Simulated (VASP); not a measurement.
# SnO2 in VASP: a series of runs, part 2 of 2

VASP 6.6.1. The steps go on from the part before.

## (5) Single point, PBE, non-collinear spin, zero start, spin-orbit coupling

File INCAR:

```
PREC = Accurate ; ENCUT = 520
EDIFF = 1E-6 ; ISMEAR = -1
SIGMA = 0.02 ; LREAL = F
LASPH = T ; NELM = 150
ALGO = Normal ; ISIF = 2
LWAVE = F ; LCHARG = F
MAGMOM = 0 0 0 0 0 0 0 0 0 ; LORBIT = 11
LSORBIT = T ; GGA_COMPAT = F
LORBMOM = T ; LDIPOL = T
IDIPOL = 3 ; DIPOL = 0.5 0.5 0.312
GGA = PE ; NBANDS = 39
```

File KPOINTS:

```
regular mesh
0
Gamma
  6 6 1
```

File POSCAR:

```
SnO2
1.0
    3.0620983350      0.0000000000      0.0000000000
   -1.5310491675      2.6518549470      0.0000000000
    0.0000000000      0.0000000000     28.8864204808
Sn O
1 2
Direct
    0.3333333333      0.6666666667      0.3115650832
    0.6666666667      0.3333333333      0.3533667906
    0.6666666667      0.3333333333      0.2697633758
```

Potentials or basis: VASP PAW PBE potentials, release 64 (Sn_d, O).

On the command line:

```
cat potpaw_PBE.64/Sn_d/POTCAR potpaw_PBE.64/O/POTCAR > POTCAR
mpirun -np 1 vasp_ncl > vasp.out
```

OUTCAR:

```text
PREC = Accurate
   ENCUT = 520
   EDIFF = 1E-6
   ISMEAR = -1
   LREAL = F
   LASPH = T
   NELM = 150
   ISIF = 2
   LORBIT = 11
   LSORBIT = T
   GGA = PE

 ion  position               nearest neighbor table
   1  0.333  0.667  0.312-   2 2.14   3 2.14   2 2.14   3 2.14   2 2.14   3 2.14
   2  0.667  0.333  0.353-   1 2.14   1 2.14   1 2.14
   3  0.667  0.333  0.270-   1 2.14   1 2.14   1 2.14

  LATTYP: Found a hexagonal cell.
 ALAT       =     3.0620983350
 C/A-ratio  =     9.4335378295

  Lattice vectors:

 A1 = (   3.0620983350,   0.0000000000,   0.0000000000)
 A2 = (  -1.5310491675,   2.6518549470,   0.0000000000)
 A3 = (   0.0000000000,   0.0000000000,  28.8864204808)

Analysis of symmetry for initial positions (statically):
=====================================================================
 Subroutine PRICEL returns:
 Original cell was already a primitive cell.

 Routine SETGRP: Setting up the symmetry group for a
 hexagonal supercell.

 Subroutine GETGRP returns: Found 12 space group operations
 (whereof  6 operations were pure point group operations)
 out of a pool of 24 trial point group operations.

The static configuration has the point symmetry C_3v.
 The point group associated with its full space group is D_3h.

Analysis of symmetry for dynamics (positions and initial velocities):
=====================================================================
 Subroutine PRICEL returns:
 Original cell was already a primitive cell.

 Routine SETGRP: Setting up the symmetry group for a
 hexagonal supercell.

 Subroutine GETGRP returns: Found 12 space group operations
 (whereof  6 operations were pure point group operations)
 out of a pool of 24 trial point group operations.

The dynamic configuration has the point symmetry C_3v.
 The point group associated with its full space group is D_3h.

Analysis of structural, dynamic, and magnetic symmetry:
=====================================================================
 Subroutine PRICEL returns:
 Original cell was already a primitive cell.

 Routine SETGRP: Setting up the symmetry group for a
 hexagonal supercell.

 Subroutine GETGRP returns: Found 12 space group operations
 (whereof  6 operations were pure point group operations)
 out of a pool of 24 trial point group operations.

The overall configuration has the point symmetry C_3v.
 The point group associated with its full space group is D_3h.

 Subroutine INISYM returns: Found 12 space group operations
 (whereof  6 operations are pure point group operations),
 and found     1 'primitive' translations

----------------------------------------------------------------------------------------

                                     Primitive cell

  volume of cell :     234.5647

  direct lattice vectors                    reciprocal lattice vectors
     3.062098335  0.000000000  0.000000000     0.326573444  0.188547266  0.000000000
    -1.531049167  2.651854947  0.000000000     0.000000000  0.377094532  0.000000000
     0.000000000  0.000000000 28.886420481     0.000000000  0.000000000  0.034618343

  length of vectors
     3.062098335  3.062098335 28.886420481     0.377094532  0.377094532  0.034618343

[... 546 lines left out ...]
  -------------------------------------------------------------------------------------
  Total        1.8140569      1.8140569      1.6881310      0.0000000      0.0000000      0.0000000
  in kB       12.3907863     12.3907863     11.5306580      0.0000000      0.0000000      0.0000000
  external PRESSURE =      12.1040769 kB  Pullay stress =       0.0000000 kB

 VOLUME and BASIS-vectors are now :
 -----------------------------------------------------------------------------
  energy-cutoff  :      520.00
  volume of cell :      234.56
      direct lattice vectors                 reciprocal lattice vectors
     3.062098335  0.000000000  0.000000000     0.326573444  0.188547266  0.000000000
    -1.531049167  2.651854947  0.000000000     0.000000000  0.377094532  0.000000000
     0.000000000  0.000000000 28.886420481     0.000000000  0.000000000  0.034618343

 POSITION                                       TOTAL-FORCE (eV/Angst)
 -----------------------------------------------------------------------------------
     -0.00000      1.76790      9.00000        -0.000000     -0.000000     -0.000000
      1.53105      0.88395     10.20750         0.000000      0.000000      0.722365
      1.53105      0.88395      7.79250         0.000000      0.000000     -0.722365
 -----------------------------------------------------------------------------------
    total drift:                               -0.000001      0.000000     -0.000048

  FREE ENERGIE OF THE ION-ELECTRON SYSTEM (eV)
  ---------------------------------------------------
  free  energy   TOTEN  =       -16.7205571828 eV

  energy  without entropy=      -16.7205571758  energy(sigma->0) =      -16.72055718

 vacuum level on the upper side and lower side of the slab         2.101         2.101

 orbital moment (x)

 # of ion     p       d       tot
 ----------------------------------------
  1        -0.000  -0.000  -0.000
  2        -0.000   0.000  -0.000
  3         0.000   0.000   0.000
 ----------------------------------------
            0.000  -0.000   0.000

 orbital moment (y)

 # of ion     p       d       tot
 ----------------------------------------
  1        -0.000  -0.000  -0.000
  2        -0.000   0.000  -0.000
  3         0.000   0.000   0.000
 ----------------------------------------
           -0.000  -0.000  -0.000

 orbital moment (z)

 # of ion     p       d       tot
 ----------------------------------------
  1         0.000  -0.000  -0.000
  2         0.000   0.000   0.000
  3         0.000   0.000   0.000
 ----------------------------------------
            0.000  -0.000   0.000

 Spin-Orbit-Coupling matrix elements

 Ion:    1  E_soc:     -0.0787156
 l=   1
     0.0000000    -0.0071815    -0.0074334
    -0.0071815     0.0000000    -0.0071815
    -0.0074334    -0.0071815     0.0000000
 l=   2
     0.0000000    -0.0011545     0.0000000    -0.0011545    -0.0048785
    -0.0011545     0.0000000    -0.0034771    -0.0011108    -0.0011545
     0.0000000    -0.0034771     0.0000000    -0.0034771     0.0000000
    -0.0011545    -0.0011108    -0.0034771     0.0000000    -0.0011545
    -0.0048785    -0.0011545     0.0000000    -0.0011545     0.0000000
 l=   3
     0.0000000     0.0000000     0.0000000     0.0000000     0.0000000     0.0000000     0.0000000
     0.0000000     0.0000000     0.0000000     0.0000000     0.0000000     0.0000000     0.0000000
     0.0000000     0.0000000     0.0000000     0.0000000     0.0000000     0.0000000     0.0000000
     0.0000000     0.0000000     0.0000000     0.0000000     0.0000000     0.0000000     0.0000000
[... 29 lines left out ...]
 l=   2
     0.0000000     0.0000000     0.0000000     0.0000000     0.0000000
     0.0000000     0.0000000     0.0000000     0.0000000     0.0000000
     0.0000000     0.0000000     0.0000000     0.0000000     0.0000000
     0.0000000     0.0000000     0.0000000     0.0000000     0.0000000
     0.0000000     0.0000000     0.0000000     0.0000000     0.0000000
 l=   3
     0.0000000     0.0000000     0.0000000     0.0000000     0.0000000     0.0000000     0.0000000
     0.0000000     0.0000000     0.0000000     0.0000000     0.0000000     0.0000000     0.0000000
     0.0000000     0.0000000     0.0000000     0.0000000     0.0000000     0.0000000     0.0000000
     0.0000000     0.0000000     0.0000000     0.0000000     0.0000000     0.0000000     0.0000000
     0.0000000     0.0000000     0.0000000     0.0000000     0.0000000     0.0000000     0.0000000
     0.0000000     0.0000000     0.0000000     0.0000000     0.0000000     0.0000000     0.0000000
     0.0000000     0.0000000     0.0000000     0.0000000     0.0000000     0.0000000     0.0000000

 total charge

# of ion       s       p       d       tot
------------------------------------------
    1        0.952   1.079  10.283  12.314
    2        1.591   3.369   0.000   4.961
    3        1.591   3.369   0.000   4.961
--------------------------------------------------
tot          4.135   7.817  10.283  22.236

 magnetization (x)

# of ion       s       p       d       tot
------------------------------------------
    1        0.000   0.000   0.000   0.000
    2        0.000  -0.000   0.000  -0.000
    3        0.000   0.000   0.000   0.000
--------------------------------------------------
tot          0.000   0.000   0.000   0.000

 magnetization (y)

# of ion       s       p       d       tot
------------------------------------------
    1        0.000   0.000  -0.000  -0.000
    2        0.000   0.000   0.000   0.000
    3        0.000   0.000   0.000   0.000
--------------------------------------------------
tot          0.000   0.000  -0.000  -0.000

 magnetization (z)

# of ion       s       p       d       tot
------------------------------------------
    1       -0.000   0.000   0.000   0.000
    2       -0.000   0.000   0.000   0.000
    3       -0.000   0.000   0.000   0.000
--------------------------------------------------
tot         -0.000   0.000   0.000   0.000
```

OSZICAR:

```text
N       E                     dE             d eps       ncg     rms          rms(c)
DAV:   1     0.246085158707E+03    0.24609E+03   -0.11421E+04   932   0.111E+03
DAV:   2     0.220208919722E+02   -0.22406E+03   -0.21263E+03  1063   0.287E+02
[... 13 lines left out ...]
DAV:  16    -0.167205302390E+02   -0.47130E-04   -0.42787E-06   822   0.106E-02    0.102E-03
DAV:  17    -0.167205444639E+02   -0.14225E-04   -0.75510E-07   796   0.454E-03    0.656E-04
DAV:  18    -0.167205523375E+02   -0.78736E-05   -0.32116E-07   696   0.297E-03    0.389E-04
DAV:  19    -0.167205548792E+02   -0.25417E-05   -0.73700E-08   732   0.164E-03    0.294E-04
DAV:  20    -0.167205568668E+02   -0.19876E-05   -0.58696E-08   654   0.128E-03    0.322E-04
DAV:  21    -0.167205571828E+02   -0.31596E-06   -0.11209E-08   700   0.142E-03
   1 F= -.16720557E+02 E0= -.16720557E+02  d E =-.697690E-08  mag=    -0.0000     0.0000     0.0000
```

stdout:

```text
POSCAR found type information on POSCAR SnO
 POSCAR found :  2 types and       3 ions
 scaLAPACK will be used
 LDA part: xc-table for (Slater+PW92), standard interpolation
 POSCAR, INCAR and KPOINTS ok, starting setup
 FFT: planning ... GRIDC
 FFT: planning ... GRID_SOFT
 FFT: planning ... GRID
 WAVECAR not read
 entering main loop
```

Run time: 7.6 min. Hardware: 1 thread of Intel Xeon 8259CL, shared host; peak memory 0.93 GiB.

Results:

```yaml
Free_energy: -16.7206 eV
Largest_force: 0.722 eV/Å
Net_moment: 0.00 μB per cell
Valence_electrons_inside_the_program's_atomic_spheres: Sn 12.31; O 4.96
```

Forces on the atoms (eV/Å):
```
Sn   0.000  0.000  0.000
O    0.000  0.000  0.722
O    0.000  0.000 -0.722
```

Moments on the atoms (μB; x, y, z):
```
Sn  0.00 0.00 0.00
O   0.00 0.00 0.00
O   0.00 0.00 0.00
```

Caveat: the k points lie up to 0.39 Å⁻¹ apart.

## (6) Overview

| level | spin | k mesh | smearing | grid for exact exchange (PRECFOCK) | share of exact exchange | screening parameter | gap on the mesh (eV) | largest force (eV/Å) |
| --- | --- | --- | --- | --- | --- | --- | --- | --- |
| HSE06 | off | 6 × 6 × 1 | gaussian 0.01 eV | Normal | 0.25 | 0.2079 1/Å | 1.94 | 0.27 |
| PBE | off | 9 × 9 × 1 | gaussian 0.01 eV | - | - | - | 0.64 | 0.72 |
| r2SCAN | off | 9 × 9 × 1 | gaussian 0.01 eV | - | - | - | 1.02 | 0.11 |
| PBE | non-collinear, zero start, SOC | 6 × 6 × 1 | fermi-dirac 0.02 eV | - | - | - | - | 0.72 |

Alike in all rows: task single point; potentials or basis VASP PAW PBE potentials, release 64 (Sn_d, O); cell as given; cutoff (eV) 520.

Caveats: some runs use coarse meshes; spin-orbit coupling is left out, which moves the levels of the heavy elements (at least some runs); the PAW data sets were made with another functional, which shifts forces and pressure a little (at least some runs); semilocal functionals underestimate gaps, and a narrow one can read as zero (at least some runs).

Total energies depend on the potentials used, so only differences within one code and one set of settings carry meaning.
